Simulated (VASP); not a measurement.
# MoSeS in VASP: single point with PBEsol

Aim: the single point of MoSeS with PBEsol.

All numbers are computed with VASP 6.6.1; they aren't measurements. Logs are shortened: lines on timing, memory, paths and dates and some standing lists are left out, and cuts for length are marked.

## 1. The cell of the first run

The cell holds a slab with vacuum, 3 atoms: a = 3.223 Å, b = 3.223 Å, c = 26.380 Å, α = 90.00°, β = 90.00°, γ = 120.00°.

## 2. Single point, PBEsol

File INCAR:

```
SYSTEM = MoSeS
  ALGO = Normal
  DIPOL = 0.5 0.5 0.350
  EDIFF = 1E-6
  ENCUT = 400
  GGA = PS
  GGA_COMPAT = .FALSE.
  IDIPOL = 3
  ISIF = 2
  ISMEAR = 0
  LASPH = .TRUE.
  LCHARG = .TRUE.
  LDIPOL = .TRUE.
  LELF = .TRUE.
  LREAL = .FALSE.
  LVACPOTAV = .TRUE.
  LVHAR = .TRUE.
  LWAVE = .FALSE.
  NBANDS = 20
  NELM = 120
  NELMDL = -8
  PREC = Accurate
  SIGMA = 0.04
```

File KPOINTS:

```
k-points
0
G
  12 12 1
  0 0 0
```

File POSCAR:

```
MoSeS
1.0
    3.2225629780      0.0000000000      0.0000000000
   -1.6112814890      2.7908214042      0.0000000000
    0.0000000000      0.0000000000     26.3800000000
S Mo Se
1 1 1
Direct
    0.6666666667      0.3333333333      0.2907584304
    0.3333333333      0.6666666667      0.3482984192
    0.6666666667      0.3333333333      0.4123681154
```

Potentials or basis: VASP PAW PBE potentials, release 64 (S, Mo_sv, Se).

Run with:

```console
$ cat potpaw_PBE.64/S/POTCAR potpaw_PBE.64/Mo_sv/POTCAR potpaw_PBE.64/Se/POTCAR > POTCAR
$ mpirun -np 1 vasp_std > vasp.out
```

OUTCAR:

```text
SYSTEM = MoSeS
   EDIFF = 1E-6
   ENCUT = 400
   GGA = PS
   ISIF = 2
   ISMEAR = 0
   LASPH = .TRUE.
   LREAL = .FALSE.
   NELM = 120
   NELMDL = -8
   PREC = Accurate

 ion  position               nearest neighbor table
   1  0.667  0.333  0.291-   2 2.40   2 2.40   2 2.40
   2  0.333  0.667  0.348-   1 2.40   1 2.40   1 2.40   3 2.51   3 2.51   3 2.51
   3  0.667  0.333  0.412-   2 2.51   2 2.51   2 2.51

  LATTYP: Found a hexagonal cell.
 ALAT       =     3.2225629780
 C/A-ratio  =     8.1860308643

  Lattice vectors:

 A1 = (   3.2225629780,   0.0000000000,   0.0000000000)
 A2 = (  -1.6112814890,   2.7908214042,   0.0000000000)
 A3 = (   0.0000000000,   0.0000000000,  26.3800000000)

Analysis of symmetry for initial positions (statically):
=====================================================================
 Subroutine PRICEL returns:
 Original cell was already a primitive cell.

 Routine SETGRP: Setting up the symmetry group for a
 hexagonal supercell.

 Subroutine GETGRP returns: Found  6 space group operations
 (whereof  6 operations were pure point group operations)
 out of a pool of 24 trial point group operations.

The static configuration has the point symmetry C_3v.

Analysis of symmetry for dynamics (positions and initial velocities):
=====================================================================
 Subroutine PRICEL returns:
 Original cell was already a primitive cell.

 Routine SETGRP: Setting up the symmetry group for a
 hexagonal supercell.

 Subroutine GETGRP returns: Found  6 space group operations
 (whereof  6 operations were pure point group operations)
 out of a pool of 24 trial point group operations.

The dynamic configuration has the point symmetry C_3v.

 Subroutine INISYM returns: Found  6 space group operations
 (whereof  6 operations are pure point group operations),
 and found     1 'primitive' translations

----------------------------------------------------------------------------------------

                                     Primitive cell

  volume of cell :     237.2511

  direct lattice vectors                    reciprocal lattice vectors
     3.222562978  0.000000000  0.000000000     0.310312012  0.179158723  0.000000000
    -1.611281489  2.790821404  0.000000000     0.000000000  0.358317447  0.000000000
     0.000000000  0.000000000 26.380000000     0.000000000  0.000000000  0.037907506

  length of vectors
     3.222562978  3.222562978 26.380000000     0.358317447  0.358317447  0.037907506

  position of ions in fractional coordinates (direct lattice)
     0.666666667  0.333333333  0.290758430
     0.333333333  0.666666667  0.348298419
     0.666666667  0.333333333  0.412368115

  ion indices of the primitive-cell ions
   primitive index   ion index
                 1           1
                 2           2
                 3           3

----------------------------------------------------------------------------------------

 KPOINTS: k-points

Automatic generation of k-mesh.
 Grid dimensions read from file:
 generate k-points for:   12   12    1

 Generating k-lattice:

  Cartesian coordinates                     Fractional coordinates (reciprocal lattice)
     0.025859334  0.014929894  0.000000000     0.083333333  0.000000000  0.000000000
     0.000000000  0.029859787  0.000000000     0.000000000  0.083333333  0.000000000
     0.000000000  0.000000000  0.037907506     0.000000000  0.000000000  1.000000000

  Length of vectors
     0.029859787  0.029859787  0.037907506

  Shift w.r.t. Gamma in fractional coordinates (k-lattice)
     0.000000000  0.000000000  0.000000000

 Subroutine IBZKPT returns following result:
 ===========================================

 Found     19 irreducible k-points:

 Following reciprocal coordinates:
            Coordinates               Weight
  0.000000  0.000000  0.000000      1.000000
  0.083333 -0.000000  0.000000      6.000000
  0.166667  0.000000  0.000000      6.000000
  0.250000  0.000000  0.000000      6.000000
  0.333333 -0.000000  0.000000      6.000000
  0.416667 -0.000000  0.000000      6.000000
[... 11 lines left out ...]
  0.333333  0.250000  0.000000     12.000000
  0.333333  0.333333  0.000000      2.000000
   k-points           NKPTS =     19   k-points in BZ     NKDIM =     19   number of bands    NBANDS=     20
   number of dos      NEDOS =    301   number of ions     NIONS =      3
   total plane-waves  NPLWV = 103680
   dimension x,y,z NGX =    24 NGY =   24 NGZ =  180
   dimension x,y,z NGXF=    48 NGYF=   48 NGZF=  360
   ions per type =               1   1   1
   NGX,Y,Z   is equivalent  to a cutoff of  12.38, 12.38, 11.34 a.u.
   NGXF,Y,Z  is equivalent  to a cutoff of  24.76, 24.76, 22.69 a.u.
 SYSTEM =  MoSeS
   PREC   = accura    normal or accurate (medium, high low for compatibility)
   ISTART =      0    job   : 0-new  1-cont  2-samecut
   ICHARG =      2    charge: 1-file 2-atom 10-const
   ISPIN  =      1    spin polarized calculation?
   LNONCOLLINEAR =      F non collinear calculations
   LSORBIT =      F    spin-orbit coupling
   LASPH  =      T    aspherical Exc in radial PAW
   ENCUT  =  400.0 eV  29.40 Ry    5.42 a.u.   5.26  5.26 43.02*2*pi/ulx,y,z
   NELM   =    120;   NELMIN=  2; NELMDL= -8     # of ELM steps
   EDIFF  = 0.1E-05   stopping-criterion for ELM
   LREAL  =      F    real-space projection
   EDIFFG = 0.1E-04   stopping-criterion for IOM
   NSW    =      0    number of steps for IOM
   IBRION =     -1    ionic relax: 0-MD 1-quasi-New 2-CG
   NFREE  =      0    steps in history (QN), initial steepest desc. (CG)
   ISIF   =      2    stress and relaxation
   ISYM   =      2    0-nonsym 1-usesym 2-fastsym
   POTIM  = 0.5000    time-step for ionic-motion
   TEBEG  =    0.0;   TEEND  =   0.0 temperature during run
   PSTRESS=    0.0 pullay stress
   NELECT =      26.0000    total number of electrons
   NUPDOWN=      -1.0000    fix difference up-down
   EMIN   =  10.00;   EMAX   =-10.00  energy-range for DOS
   EFERMI =   0.00;   METHOD = LEGACY
   ISMEAR =     0;   SIGMA  =   0.04  broadening in eV -4-tet -1-fermi 0-gaus
   EFERMI_NEDOS =   21; number of points for ismear=-14 and -15
   IALGO  =     38    algorithm
   IMIX   =      4    mixing-type and parameters
     AMIX     =   0.40;   BMIX     =  1.00
     AMIX_MAG =   1.60;   BMIX_MAG =  1.00
  volume/ion in A,a.u.               =      79.08       533.68
  Fermi-wavevector in a.u.,A,eV,Ry     =   0.783423  1.480456  8.350606  0.613752
  Thomas-Fermi vector in A             =   1.887349
   LORBIT       =      0    0 simple, 1 ext, 2 COOP (PROOUT), +10 PAW based schemes
   GGA     = PS    functional components
   LHFCALC =     F    Hartree Fock is set to
   AEXX    =    0.0000 exact exchange contribution
   IVDW    =     0    specifies the selected vdW correction
   LEPSILON=     F    determine dielectric tensor
   LRPA    =     F    only Hartree local field effects (RPA)
 non-spin polarized calculation
 Gauss-broadening in eV      SIGMA  =   0.04
  energy-cutoff  :      400.00
  volume of cell :      237.25
 maximum number of plane-waves:      4356
 NGX is ok and might be reduce to    24
   NGX = 11   NGY = 11   NGZ = 87

 dipolmoment           0.000000      0.000000      0.000017 electrons x Angstroem

 number of electron      26.0000003 magnetization

 dipolmoment           0.000000      0.000000     -0.034768 electrons x Angstroem

 Free energy of the ion-electron system (eV)
  ---------------------------------------------------
  ext. energy  EPLUGINS =         0.00000000
  ---------------------------------------------------
  free energy    TOTEN  =       -22.47760722 eV

  energy without entropy =      -22.47760722  energy(sigma->0) =      -22.47760722

 E-fermi :  -2.6518     XC(G=0):  -2.9868

 val. band max:       -2.8207115061   @ k =   0.3333   0.3333   0.0000
 cond. band min:      -1.1856656622   @ k =   0.3333   0.3333   0.0000
 fundamental gap:      1.6350458439
 Fermi energy:        -2.6518464073

 k-point     1 :       0.0000    0.0000    0.0000
  band No.  band energies     occupation
      1     -63.4882      2.00000
      2     -37.6936      2.00000
      3     -37.4746      2.00000
      4     -37.4746      2.00000
      5     -17.1242      2.00000
      6     -15.7504      2.00000
[... 12 lines left out ...]
     19       2.8146      0.00000
     20       2.8853      0.00000

 k-point     2 :       0.0833   -0.0000    0.0000
  band No.  band energies     occupation
      1     -63.4860      2.00000
      2     -37.6890      2.00000
      3     -37.4978      2.00000
      4     -37.4799      2.00000
      5     -17.0223      2.00000
      6     -15.7011      2.00000
[... 12 lines left out ...]
     19       2.9951      0.00000
     20       3.0272      0.00000

 k-point     3 :       0.1667    0.0000    0.0000
  band No.  band energies     occupation
      1     -63.4800      2.00000
      2     -37.6763      2.00000
      3     -37.5602      2.00000
      4     -37.4943      2.00000
      5     -16.7311      2.00000
      6     -15.5610      2.00000
[... 12 lines left out ...]
     19       3.4069      0.00000
     20       3.4244      0.00000

 k-point     4 :       0.2500    0.0000    0.0000
  band No.  band energies     occupation
      1     -63.4719      2.00000
      2     -37.6590      2.00000
      3     -37.6442      2.00000
      4     -37.5138      2.00000
      5     -16.2956      2.00000
      6     -15.3545      2.00000
[... 314 lines left out ...]
 k-point    18 :       0.3333    0.2500    0.0000
  band No.  band energies     occupation
      1     -63.4526      2.00000
      2     -37.7520      2.00000
      3     -37.6488      2.00000
      4     -37.6178      2.00000
      5     -15.0238      2.00000
      6     -14.7312      2.00000
[... 12 lines left out ...]
     19       5.1097      0.00000
     20       6.2531      0.00000

 k-point    19 :       0.3333    0.3333    0.0000
  band No.  band energies     occupation
      1     -63.4515      2.00000
      2     -37.7275      2.00000
      3     -37.6873      2.00000
      4     -37.6154      2.00000
      5     -14.9440      2.00000
      6     -14.6832      2.00000
[... 12 lines left out ...]
     19       4.3840      0.00000
     20       6.6334      0.00000

------------------------ aborting loop because EDIFF is reached ----------------------------------------

  FORCE on cell =-STRESS in cart. coord.  units (eV):
  Direction    XX          YY          ZZ          XY          YZ          ZX
  --------------------------------------------------------------------------------------
  -------------------------------------------------------------------------------------
  Total       -0.5655834     -0.5655834     -0.0219767      0.0000000      0.0000000      0.0000000
  in kB       -3.8194339     -3.8194339     -0.1484107      0.0000000      0.0000000      0.0000000
  external PRESSURE =      -2.5957595 kB  Pullay stress =       0.0000000 kB

 VOLUME and BASIS-vectors are now :
 -----------------------------------------------------------------------------
  energy-cutoff  :      400.00
  volume of cell :      237.25
      direct lattice vectors                 reciprocal lattice vectors
     3.222562978  0.000000000  0.000000000     0.310312012  0.179158723  0.000000000
    -1.611281489  2.790821404  0.000000000     0.000000000  0.358317447  0.000000000
     0.000000000  0.000000000 26.380000000     0.000000000  0.000000000  0.037907506

 POSITION                                       TOTAL-FORCE (eV/Angst)
 -----------------------------------------------------------------------------------
      1.61128      0.93027      7.67021        -0.000000      0.000000     -0.006599
     -0.00000      1.86055      9.18811        -0.000000     -0.000000     -0.042266
      1.61128      0.93027     10.87827         0.000000     -0.000000      0.048865
 -----------------------------------------------------------------------------------
    total drift:                                0.000000      0.000000      0.000059

  FREE ENERGIE OF THE ION-ELECTRON SYSTEM (eV)
  ---------------------------------------------------
  free  energy   TOTEN  =       -22.4776072178 eV

  energy  without entropy=      -22.4776072178  energy(sigma->0) =      -22.47760722

 vacuum level on the upper side and lower side of the slab         2.528         3.227
```

Wall time 1.8 min (1 thread of Intel Xeon 8481C, shared host); peak memory 0.32 GiB.

What came out:

* Free energy: -22.4776 eV
* Largest force: 0.049 eV/Å
* Band gap on the k mesh: 1.64 eV

Forces on the atoms (eV/Å):
```
S    0.000  0.000 -0.007
Mo   0.000  0.000 -0.042
Se   0.000  0.000  0.049
```

Caveat: the PAW data sets were made with another functional, which shifts forces and pressure a little.
